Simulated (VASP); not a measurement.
# BaS (F-43m) in VASP: further runs

Runs on BaS. Level: PBEsol. Tasks: density of states, elastic constants.

All numbers are computed with VASP 6.6.1; they aren't measurements. Logs are shortened: lines on timing, memory, paths and dates and some standing lists are left out, and cuts for length are marked.

### 1 The cell of the first run

The structure is cubic, space group F-43m (No. 216). Conventional cell: a = 6.937 Å, b = 6.937 Å, c = 6.937 Å, α = 90.00°, β = 90.00°, γ = 90.00°. Ba (site symmetry -43m) has 4 S at 3.00 Å within 4.0 Å. Within 4.0 Å of S (site symmetry -43m) lie 4 Ba at 3.00 Å.

### 2 Density of states, PBEsol

The input, POSCAR:

```
BaS
1.0
    0.0000000000      3.4687019119      3.4687019119
    3.4687019119      0.0000000000      3.4687019119
    3.4687019119      3.4687019119      0.0000000000
Ba S
1 1
Direct
    0.0000000000      0.0000000000      0.0000000000
    0.2500000000      0.2500000000      0.2500000000
```

The input, INCAR.step1:

```
SYSTEM = BaS
PREC = Accurate ; ENCUT = 520
EDIFF = 1E-6 ; ISMEAR = 0
SIGMA = 0.05 ; LREAL = .FALSE.
LASPH = .TRUE. ; NELM = 100
ALGO = Normal ; ISIF = 2
LWAVE = .FALSE. ; LCHARG = .TRUE.
GGA = PS ; NBANDS = 15
```

The input, KPOINTS.step1:

```
Automatic mesh
0
G
  8 8 8
  0 0 0
```

The input, INCAR.step2:

```
SYSTEM = BaS
PREC = Accurate ; ENCUT = 520
EDIFF = 1E-6 ; ISMEAR = -5
SIGMA = 0.05 ; LREAL = .FALSE.
LASPH = .TRUE. ; NELM = 100
ALGO = Normal ; ISIF = 2
LWAVE = .FALSE. ; LCHARG = .FALSE.
GGA = PS ; LORBIT = 10
NEDOS = 1001 ; ICHARG = 11
```

The input, KPOINTS.step2:

```
Automatic mesh
0
G
  12 12 12
  0 0 0
```

Potentials or basis: VASP PAW PBE potentials, release 64 (Ba_sv, S).

Command:

```console
cat potpaw_PBE.64/Ba_sv/POTCAR potpaw_PBE.64/S/POTCAR > POTCAR
cp INCAR.step1 INCAR
cp KPOINTS.step1 KPOINTS
mpirun -np 1 vasp_std > vasp.out
cp INCAR.step2 INCAR
cp KPOINTS.step2 KPOINTS
mpirun -np 1 vasp_std > vasp.out
```

OUTCAR:

```text
SYSTEM = BaS
   PREC = Accurate
   ENCUT = 520
   EDIFF = 1E-6
   ISMEAR = -5
   LREAL = .FALSE.
   LASPH = .TRUE.
   NELM = 100
   ISIF = 2
   GGA = PS
   LORBIT = 10
   ICHARG = 11

 ion  position               nearest neighbor table
   1  0.000  0.000  0.000-   2 3.00   2 3.00   2 3.00   2 3.00
   2  0.250  0.250  0.250-   1 3.00   1 3.00   1 3.00   1 3.00

  LATTYP: Found a face centered cubic cell.
 ALAT       =     6.9374038238

  Lattice vectors:

 A1 = (   0.0000000000,   3.4687019119,   3.4687019119)
 A2 = (   3.4687019119,   0.0000000000,   3.4687019119)
 A3 = (   3.4687019119,   3.4687019119,   0.0000000000)

Analysis of symmetry for initial positions (statically):
=====================================================================
 Subroutine PRICEL returns:
 Original cell was already a primitive cell.

 Routine SETGRP: Setting up the symmetry group for a
 face centered cubic supercell.

 Subroutine GETGRP returns: Found 24 space group operations
 (whereof 24 operations were pure point group operations)
 out of a pool of 48 trial point group operations.

The static configuration has the point symmetry T_d .

Analysis of symmetry for dynamics (positions and initial velocities):
=====================================================================
 Subroutine PRICEL returns:
 Original cell was already a primitive cell.

 Routine SETGRP: Setting up the symmetry group for a
 face centered cubic supercell.

 Subroutine GETGRP returns: Found 24 space group operations
 (whereof 24 operations were pure point group operations)
 out of a pool of 48 trial point group operations.

The dynamic configuration has the point symmetry T_d .

 Subroutine INISYM returns: Found 24 space group operations
 (whereof 24 operations are pure point group operations),
 and found     1 'primitive' translations

----------------------------------------------------------------------------------------

                                     Primitive cell

  volume of cell :      83.4701

  direct lattice vectors                    reciprocal lattice vectors
     0.000000000  3.468701912  3.468701912    -0.144146142  0.144146142  0.144146142
     3.468701912  0.000000000  3.468701912     0.144146142 -0.144146142  0.144146142
     3.468701912  3.468701912  0.000000000     0.144146142  0.144146142 -0.144146142

  length of vectors
     4.905485288  4.905485288  4.905485288     0.249668442  0.249668442  0.249668442

  position of ions in fractional coordinates (direct lattice)
     0.000000000  0.000000000  0.000000000
     0.250000000  0.250000000  0.250000000

  ion indices of the primitive-cell ions
   primitive index   ion index
                 1           1
                 2           2

----------------------------------------------------------------------------------------

 KPOINTS: Automatic mesh

Automatic generation of k-mesh.
 Grid dimensions read from file:
 generate k-points for:   12   12   12

 Generating k-lattice:

  Cartesian coordinates                     Fractional coordinates (reciprocal lattice)
    -0.012012179  0.012012179  0.012012179     0.083333333  0.000000000  0.000000000
     0.012012179 -0.012012179  0.012012179     0.000000000  0.083333333  0.000000000
     0.012012179  0.012012179 -0.012012179     0.000000000  0.000000000  0.083333333

  Length of vectors
     0.020805704  0.020805704  0.020805704

  Shift w.r.t. Gamma in fractional coordinates (k-lattice)
     0.000000000  0.000000000  0.000000000

 TETIRR: Found    247 inequivalent tetrahedra from    10368

 Subroutine IBZKPT returns following result:
 ===========================================

 Found     72 irreducible k-points:

 Following reciprocal coordinates:
            Coordinates               Weight
  0.000000  0.000000  0.000000      1.000000
  0.083333  0.000000  0.000000      8.000000
  0.166667  0.000000  0.000000      8.000000
  0.250000  0.000000  0.000000      8.000000
  0.333333  0.000000  0.000000      8.000000
  0.416667  0.000000  0.000000      8.000000
[... 16 lines left out ...]
  0.500000  0.166667  0.000000     24.000000
 -0.416667  0.166667  0.000000     24.000000
 [... further k-points ...]
   k-points           NKPTS =     72   k-points in BZ     NKDIM =     72   number of bands    NBANDS=     12
   number of dos      NEDOS =   1001   number of ions     NIONS =      2
   total plane-waves  NPLWV =  46656
   dimension x,y,z NGX =    36 NGY =   36 NGZ =   36
   dimension x,y,z NGXF=    72 NGYF=   72 NGZF=   72
   ions per type =               1   1
   NGX,Y,Z   is equivalent  to a cutoff of  12.20, 12.20, 12.20 a.u.
   NGXF,Y,Z  is equivalent  to a cutoff of  24.40, 24.40, 24.40 a.u.
 SYSTEM =  BaS
   PREC   = accura    normal or accurate (medium, high low for compatibility)
   ISTART =      0    job   : 0-new  1-cont  2-samecut
   ICHARG =     11    charge: 1-file 2-atom 10-const
   ISPIN  =      1    spin polarized calculation?
   LNONCOLLINEAR =      F non collinear calculations
   LSORBIT =      F    spin-orbit coupling
   LASPH  =      T    aspherical Exc in radial PAW
   ENCUT  =  520.0 eV  38.22 Ry    6.18 a.u.   9.12  9.12  9.12*2*pi/ulx,y,z
   NELM   =    100;   NELMIN=  2; NELMDL=  0     # of ELM steps
   EDIFF  = 0.1E-05   stopping-criterion for ELM
   LREAL  =      F    real-space projection
   EDIFFG = 0.1E-04   stopping-criterion for IOM
   NSW    =      0    number of steps for IOM
   IBRION =     -1    ionic relax: 0-MD 1-quasi-New 2-CG
   NFREE  =      0    steps in history (QN), initial steepest desc. (CG)
   ISIF   =      2    stress and relaxation
   ISYM   =      2    0-nonsym 1-usesym 2-fastsym
   POTIM  = 0.5000    time-step for ionic-motion
   TEBEG  =    0.0;   TEEND  =   0.0 temperature during run
   PSTRESS=    0.0 pullay stress
   NELECT =      16.0000    total number of electrons
   NUPDOWN=      -1.0000    fix difference up-down
   EMIN   =  10.00;   EMAX   =-10.00  energy-range for DOS
   EFERMI =   0.00;   METHOD = LEGACY
   ISMEAR =    -5;   SIGMA  =   0.05  broadening in eV -4-tet -1-fermi 0-gaus
   EFERMI_NEDOS =   21; number of points for ismear=-14 and -15
   IALGO  =     38    algorithm
   IMIX   =      4    mixing-type and parameters
     AMIX     =   0.40;   BMIX     =  1.00
     AMIX_MAG =   1.60;   BMIX_MAG =  1.00
  volume/ion in A,a.u.               =      41.74       281.64
  Fermi-wavevector in a.u.,A,eV,Ry     =   0.943926  1.783761 12.122735  0.890996
  Thomas-Fermi vector in A             =   2.071681
   LORBIT       =     10    0 simple, 1 ext, 2 COOP (PROOUT), +10 PAW based schemes
   GGA     = PS    functional components
   LHFCALC =     F    Hartree Fock is set to
   AEXX    =    0.0000 exact exchange contribution
   IVDW    =     0    specifies the selected vdW correction
   LEPSILON=     F    determine dielectric tensor
   LRPA    =     F    only Hartree local field effects (RPA)
 non-spin polarized calculation
 Fermi weights with tetrahedron method with Bloechl corrections
  energy-cutoff  :      520.00
  volume of cell :       83.47
 maximum number of plane-waves:      2272

 number of electron      15.9999999 magnetization

 Free energy of the ion-electron system (eV)
  ---------------------------------------------------
  ext. energy  EPLUGINS =         0.00000000
  ---------------------------------------------------
  free energy    TOTEN  =       -10.15669814 eV

  energy without entropy =      -10.15669814  energy(sigma->0) =      -10.15669814

 E-fermi :  -0.0847     XC(G=0):  -7.5183

 val. band max:       -0.0961300915   @ k =  -0.2500   0.5000   0.2500
 cond. band min:       2.5891949177   @ k =   0.0000   0.0000   0.0000
 fundamental gap:      2.6853250093
 Fermi energy:        -0.0846806313

 k-point     1 :       0.0000    0.0000    0.0000
  band No.  band energies     occupation
      1     -26.0471      2.00000
      2     -11.2275      2.00000
      3     -11.2275      2.00000
      4     -11.2275      2.00000
      5     -10.0559      2.00000
      6      -0.8657      2.00000
      7      -0.8657      2.00000
      8      -0.8657      2.00000
      9       2.5892      0.00000
     10       4.9563      0.00000
     11       4.9563      0.00000
     12       6.9861      0.00000

 k-point     2 :       0.0833    0.0000    0.0000
  band No.  band energies     occupation
      1     -26.0458      2.00000
      2     -11.3098      2.00000
      3     -11.2308      2.00000
      4     -11.2308      2.00000
      5      -9.9717      2.00000
      6      -0.8924      2.00000
      7      -0.8446      2.00000
      8      -0.8446      2.00000
      9       2.7578      0.00000
     10       4.8822      0.00000
     11       4.8822      0.00000
     12       6.9057      0.00000

 k-point     3 :       0.1667    0.0000    0.0000
  band No.  band energies     occupation
      1     -26.0424      2.00000
      2     -11.4931      2.00000
      3     -11.2396      2.00000
      4     -11.2396      2.00000
      5      -9.7844      2.00000
      6      -0.9351      2.00000
      7      -0.7881      2.00000
      8      -0.7881      2.00000
      9       3.1935      0.00000
     10       4.7551      0.00000
     11       4.7551      0.00000
     12       6.6682      0.00000
[... 286 lines left out ...]
 k-point    23 :       0.5000    0.1667    0.0000
  band No.  band energies     occupation
      1     -26.0267      2.00000
      2     -11.9938      2.00000
      3     -11.3363      2.00000
      4     -11.2930      2.00000
      5      -9.2099      2.00000
      6      -0.8457      2.00000
      7      -0.5196      2.00000
      8      -0.4646      2.00000
      9       3.8536      0.00000
     10       4.6022      0.00000
     11       5.2912      0.00000
     12       6.1160      0.00000

 k-point    24 :      -0.4167    0.1667    0.0000
  band No.  band energies     occupation
      1     -26.0264      2.00000
      2     -12.0005      2.00000
      3     -11.3468      2.00000
      4     -11.2869      2.00000
      5      -9.2008      2.00000
      6      -0.7558      2.00000
      7      -0.5666      2.00000
      8      -0.4898      2.00000
      9       3.8589      0.00000
     10       4.8283      0.00000
     11       4.9177      0.00000
     12       6.0942      0.00000

 [... further k-points ...]
[... 5 lines left out ...]
  --------------------------------------------------------------------------------------
  -------------------------------------------------------------------------------------
  Total        0.2651303      0.2651303      0.2651303      0.0000000     -0.0000000      0.0000000
  in kB        5.0890766      5.0890766      5.0890766      0.0000000     -0.0000000      0.0000000
  external PRESSURE =       5.0890766 kB  Pullay stress =       0.0000000 kB

 VOLUME and BASIS-vectors are now :
 -----------------------------------------------------------------------------
  energy-cutoff  :      520.00
  volume of cell :       83.47
      direct lattice vectors                 reciprocal lattice vectors
     0.000000000  3.468701912  3.468701912    -0.144146142  0.144146142  0.144146142
     3.468701912  0.000000000  3.468701912     0.144146142 -0.144146142  0.144146142
     3.468701912  3.468701912  0.000000000     0.144146142  0.144146142 -0.144146142

 POSITION                                       TOTAL-FORCE (eV/Angst)
 -----------------------------------------------------------------------------------
      0.00000      0.00000      0.00000        -0.000000     -0.000000     -0.000000
      1.73435      1.73435      1.73435         0.000000      0.000000      0.000000
 -----------------------------------------------------------------------------------
    total drift:                               -0.000000     -0.000000     -0.000000

  FREE ENERGIE OF THE ION-ELECTRON SYSTEM (eV)
  ---------------------------------------------------
  free  energy   TOTEN  =       -10.1566981448 eV

  energy  without entropy=      -10.1566981448  energy(sigma->0) =      -10.15669814

 total charge

# of ion       s       p       d       tot
------------------------------------------
    1        2.014   5.590   0.336   7.939
    2        1.319   2.418   0.000   3.737
--------------------------------------------------
tot          3.334   8.007   0.336  11.676
```

It took 1.8 min on 1 thread of AMD EPYC 7R13, shared host; peak memory 0.21 GiB.

What came out:

* Valence electrons inside the program's atomic spheres: Ba 7.94; S 3.74

Levels at points of the mesh, in eV from the valence-band top:
```
           k point  band 6  band 7  band 8  band 9  band 10  band 11
(0.00, 0.00, 0.00)   -0.77   -0.77   -0.77    2.69     5.05     5.05
(0.50, 0.00, 0.00)   -0.64   -0.48   -0.48    4.43     5.26     5.26
(0.50, 0.50, 0.00)   -1.20   -0.01   -0.01    3.37     4.53     6.38
```

Caveat: the PAW data sets were made with another functional, which shifts forces and pressure a little; spin-orbit coupling is left out, which moves the levels of the heavy elements.

### 3 Elastic constants, PBEsol

The input, INCAR:

```
SYSTEM = BaS
  ALGO = Normal
  EDIFF = 1E-8
  ENCUT = 600
  GGA = PS
  IBRION = 6
  ISIF = 3
  ISMEAR = 0
  LASPH = .TRUE.
  LCHARG = .TRUE.
  LREAL = .FALSE.
  LWAVE = .FALSE.
  NELM = 80
  NFREE = 2
  NSW = 1
  POTIM = 0.015
  PREC = Accurate
  SIGMA = 0.05
```

The input, KPOINTS:

```
k-points
0
G
  8 8 8
  0 0 0
```

POSCAR is that of step 2.

Potentials or basis: VASP PAW PBE potentials, release 64 (Ba_sv, S).

Command:

```console
cat potpaw_PBE.64/Ba_sv/POTCAR potpaw_PBE.64/S/POTCAR > POTCAR
mpirun -np 1 vasp_std > vasp.out
```

Run time: 45 min. Hardware: 1 thread of AMD EPYC 7R13, shared host; peak memory 0.45 GiB.

It converged, with:

| Quantity | Value |
| --- | --- |
| Elastic constants C11, C12, C44 | 33, 31, 6 GPa |
| Voigt bulk modulus | 32 GPa |
| Highest phonon frequency at Γ, LO-TO splitting left out | 201 cm⁻¹ |

Phonon frequencies in cm⁻¹ (negative: imaginary):
```csv
q point,frequencies
"(0.000, 0.000, 0.000)",0 0 0 201 201 201
```

Elastic tensor in Voigt notation (GPa, in the Cartesian axes of the cell as first typed):
```
33 31 31  0  0  0
31 33 31  0  0  0
31 31 33  0  0  0
 0  0  0  6  0  0
 0  0  0  0  6  0
 0  0  0  0  0  6
```

Clamped-ion elastic tensor (GPa):
```
33 31 31  0  0  0
31 33 31  0  0  0
31 31 33  0  0  0
 0  0  0 23  0  0
 0  0  0  0 23  0
 0  0  0  0  0 23
```

On the elastic constants: the cell is under a pressure of 0.52 GPa, the mean of the first three numbers on the first "in kB" line of OUTCAR. That line isn't among those quoted here. With IBRION = 6, VASP's tables follow a convention in which the nine constants of the upper-left block (C11, C12, …, C33) lack the cell's pressure, while stability, moduli and sound speeds follow from the slopes of stress against strain, which include it. So 0.52 GPa was added to those nine, and the others, such as C44, are unchanged.

Caveat: the PAW data sets were made with another functional, which shifts forces and pressure a little; spin-orbit coupling is left out, which moves the levels of the heavy elements.
